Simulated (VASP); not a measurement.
# C (Immm) in VASP: relaxation of cell and atoms with PBE

Aim: the relaxation of cell and atoms of C with PBE.

Everything below comes from runs of VASP 6.6.1. Logs are shortened: lines on timing, memory, paths and dates and some standing lists are left out, and cuts for length are marked.

## (1) The cell of the first run

The typed cell holds 2 atoms: a = 4.014 Å, b = 4.014 Å, c = 4.014 Å, α = 121.74°, β = 142.72°, γ = 71.23°.

## (2) Relaxation of cell and atoms, PBE (atoms taken out)

INCAR reads:

```
SYSTEM = C
PREC = Accurate ; ENCUT = 600
EDIFF = 1E-6 ; ISMEAR = 0
SIGMA = 0.1 ; LREAL = .False.
LASPH = .True. ; NELM = 80
ALGO = Normal ; ISIF = 3
LWAVE = .False. ; LCHARG = .False.
GGA = PE ; IBRION = 2
NSW = 80 ; EDIFFG = -0.025
```

KPOINTS reads:

```
Automatic mesh
0
Gamma
  16 16 16
  0 0 0
```

POSCAR reads:

```
C
1.0
   -1.9537573582      1.2830092630      3.2629794686
    1.9537573582     -1.2830092630      3.2629794686
    1.9537573582      1.2830092630     -3.2629794686
C
2
Direct
    0.2495199820      0.0000000000      0.2495199820
    0.7504800180      0.0000000000      0.7504800180
```

Potentials or basis: VASP PAW PBE potentials, release 64 (C).

Command:

```
cat potpaw_PBE.64/C/POTCAR > POTCAR
mpirun -np 1 vasp_std > vasp.out
```

OUTCAR:

```text
SYSTEM = C
   PREC = Accurate
   ENCUT = 600
   EDIFF = 1E-6
   ISMEAR = 0
   LREAL = .False.
   LASPH = .True.
   NELM = 80
   ISIF = 3
   GGA = PE
   IBRION = 2
   NSW = 80
   EDIFFG = -0.025

 ion  position               nearest neighbor table
   1  0.250  0.000  0.250-   2 1.28   2 1.29
   2  0.750  0.000  0.750-   1 1.28   1 1.29

  LATTYP: Found a body centered orthorhombic cell.
 ALAT       =     2.5660185260
 B/A-ratio  =     1.5227928703
 C/A-ratio  =     2.5432236249

  Lattice vectors:

 A1 = (   1.9537573582,  -1.2830092630,  -3.2629794686)
 A2 = (  -1.9537573582,   1.2830092630,  -3.2629794686)
 A3 = (   1.9537573582,   1.2830092630,   3.2629794686)

Analysis of symmetry for initial positions (statically):
=====================================================================
 Subroutine PRICEL returns:
 Original cell was already a primitive cell.

 Routine SETGRP: Setting up the symmetry group for a
 body centered orthorhombic supercell.

 Subroutine GETGRP returns: Found  8 space group operations
 (whereof  8 operations were pure point group operations)
 out of a pool of  8 trial point group operations.

The static configuration has the point symmetry D_2h.

Analysis of symmetry for dynamics (positions and initial velocities):
=====================================================================
 Subroutine PRICEL returns:
 Original cell was already a primitive cell.

 Routine SETGRP: Setting up the symmetry group for a
 body centered orthorhombic supercell.

 Subroutine GETGRP returns: Found  8 space group operations
 (whereof  8 operations were pure point group operations)
 out of a pool of  8 trial point group operations.

The dynamic configuration has the point symmetry D_2h.

 Subroutine INISYM returns: Found  8 space group operations
 (whereof  8 operations are pure point group operations),
 and found     1 'primitive' translations

----------------------------------------------------------------------------------------

                                     Primitive cell

  volume of cell :      32.7171

  direct lattice vectors                    reciprocal lattice vectors
    -1.953757358  1.283009263  3.262979469     0.000000000  0.389708800  0.153234185
[... 97 lines left out ...]
   NELECT =       8.0000    total number of electrons
   NUPDOWN=      -1.0000    fix difference up-down
   EMIN   =  10.00;   EMAX   =-10.00  energy-range for DOS
   EFERMI =   0.00;   METHOD = LEGACY
   ISMEAR =     0;   SIGMA  =   0.10  broadening in eV -4-tet -1-fermi 0-gaus
   EFERMI_NEDOS =   21; number of points for ismear=-14 and -15
   IALGO  =     38    algorithm
   IMIX   =      4    mixing-type and parameters
     AMIX     =   0.40;   BMIX     =  1.00
     AMIX_MAG =   1.60;   BMIX_MAG =  1.00
  volume/ion in A,a.u.               =      16.36       110.39
  Fermi-wavevector in a.u.,A,eV,Ry     =   1.023717  1.934545 14.258858  1.047996
  Thomas-Fermi vector in A             =   2.157465
   LORBIT       =      0    0 simple, 1 ext, 2 COOP (PROOUT), +10 PAW based schemes
   GGA     = PE    functional components
   LHFCALC =     F    Hartree Fock is set to
   AEXX    =    0.0000 exact exchange contribution
   IVDW    =     0    specifies the selected vdW correction
   LEPSILON=     F    determine dielectric tensor
   LRPA    =     F    only Hartree local field effects (RPA)
 conjugate gradient relaxation of ions
 non-spin polarized calculation
 Gauss-broadening in eV      SIGMA  =   0.10
  energy-cutoff  :      600.00
  volume of cell :       32.72
 maximum number of plane-waves:      1107
   NGX = 15   NGY = 15   NGZ = 15

--------------------------------------- Ionic step        1  -------------------------------------------

 number of electron       8.0000000 magnetization

 Free energy of the ion-electron system (eV)
  ---------------------------------------------------
  ext. energy  EPLUGINS =         0.00000000
  ---------------------------------------------------
  free energy    TOTEN  =       -16.50029547 eV

  energy without entropy =      -16.49815227  energy(sigma->0) =      -16.49922387

------------------------ aborting loop because EDIFF is reached ----------------------------------------

  FORCE on cell =-STRESS in cart. coord.  units (eV):
  Direction    XX          YY          ZZ          XY          YZ          ZX
  --------------------------------------------------------------------------------------
  -------------------------------------------------------------------------------------
  Total       -0.0362771     -0.1198251     -0.0216912      0.0000000      0.0000000      0.0000000
  in kB       -1.7765137     -5.8679126     -1.0622309      0.0000000      0.0000000      0.0000000
  external PRESSURE =      -2.9022191 kB  Pullay stress =       0.0000000 kB
[... 59 lines left out ...]
--------------------------------------- Ionic step        3  -------------------------------------------

 number of electron       8.0000000 magnetization

 Free energy of the ion-electron system (eV)
  ---------------------------------------------------
  ext. energy  EPLUGINS =         0.00000000
  ---------------------------------------------------
  free energy    TOTEN  =       -16.50033423 eV

  energy without entropy =      -16.49819063  energy(sigma->0) =      -16.49926243

 E-fermi :  -0.2301     XC(G=0):  -7.4700

 val. band max:       -0.2306399691   @ k =   0.4375   0.3750   0.0625
 cond. band min:      -0.2239104659   @ k =   0.3750  -0.3750   0.1250
 fundamental gap:      0.0067295032
 Fermi energy:        -0.2301128311

 k-point     1 :       0.0000    0.0000    0.0000
  band No.  band energies     occupation
      1     -16.6835      2.00000
      2      -9.3183      2.00000
      3      -5.1315      2.00000
      4      -5.0804      2.00000
      5       4.0968      0.00000
      6       8.4085      0.00000
      7      10.6957      0.00000
      8      10.8774      0.00000
[... 243 lines left out ...]
 k-point    24 :      -0.1250    0.0625   -0.0000
  band No.  band energies     occupation
      1     -16.4714      2.00000
      2      -9.7270      2.00000
      3      -4.8344      2.00000
      4      -4.7610      2.00000
      5       4.4789      0.00000
      6       8.8809      0.00000
      7       9.0169      0.00000
      8       9.2854      0.00000

 [... further k-points ...]

------------------------ aborting loop because EDIFF is reached ----------------------------------------

  FORCE on cell =-STRESS in cart. coord.  units (eV):
  Direction    XX          YY          ZZ          XY          YZ          ZX
  --------------------------------------------------------------------------------------
  -------------------------------------------------------------------------------------
  Total       -0.0346783      0.0175244     -0.0202213      0.0000000      0.0000000      0.0000000
  in kB       -1.6996156      0.8588862     -0.9910647      0.0000000      0.0000000      0.0000000
  external PRESSURE =      -0.6105980 kB  Pullay stress =       0.0000000 kB
[... 17 lines left out ...]
  FREE ENERGIE OF THE ION-ELECTRON SYSTEM (eV)
  ---------------------------------------------------
  free  energy   TOTEN  =       -16.5003342294 eV

  energy  without entropy=      -16.4981906253  energy(sigma->0) =      -16.49926243

 reached required accuracy - stopping structural energy minimisation
```

CONTCAR:

```text
C
   1.00000000000000
    -1.9534296954278878    1.2822985384285983    3.2626522626538295
     1.9534296954278878   -1.2822985384285983    3.2626522626538295
     1.9534296954278878    1.2822985384285983   -3.2626522626538295
  C
     2
Direct
     0.2495421194227783    0.0000000000000000    0.2495421194227783
     0.7504578805772217    0.0000000000000000    0.7504578805772217

  0.00000000E+00  0.00000000E+00  0.00000000E+00
  0.00000000E+00  0.00000000E+00  0.00000000E+00
```

It took 94 s on 1 thread of Intel Xeon 6975P-C (Granite Rapids), shared host; peak memory 0.3 GiB.

Results:

```
Free energy                           : -16.5003 eV
Relaxed volume                        : 16.35 Å³/atom
Relaxed cell                          : a = 4.013 Å, b = 4.013 Å, c = 4.013 Å, α = 121.74°, β = 142.73°, γ = 71.22°
Space group after relaxing (to 0.1 Å) : Cmmm (No. 65)
Energy gained by relaxing             : 0.0 meV/atom
Ionic steps                           : 3
Pressure after relaxing               : -0.1 GPa
Largest force after relaxing          : 0.007 eV/Å
Band gap on the k mesh                : zero (bands 4 and 5 overlap by 0.39 eV)
```

Forces on the atoms (eV/Å):
```
C    0.000  0.007  0.000
C    0.000 -0.007  0.000
```

Stress tensor (GPa, compression positive):
```
-0.17  0.00  0.00
 0.00  0.09  0.00
 0.00  0.00 -0.10
```

Final structure:
```xyz
2
Lattice="-1.9534 1.2823 3.2627 1.9534 -1.2823 3.2627 1.9534 1.2823 -3.2627" Properties=species:S:1:pos:R:3 pbc="T T T"
C     0.0000    0.6400    0.0000
C     0.0000    1.9246    0.0000
```

Caveat: the cell differs from its parent crystal (atoms taken out); this functional lacks dispersion, which binds layers or chains, so the pressure and a relaxed spacing across them are unreliable.
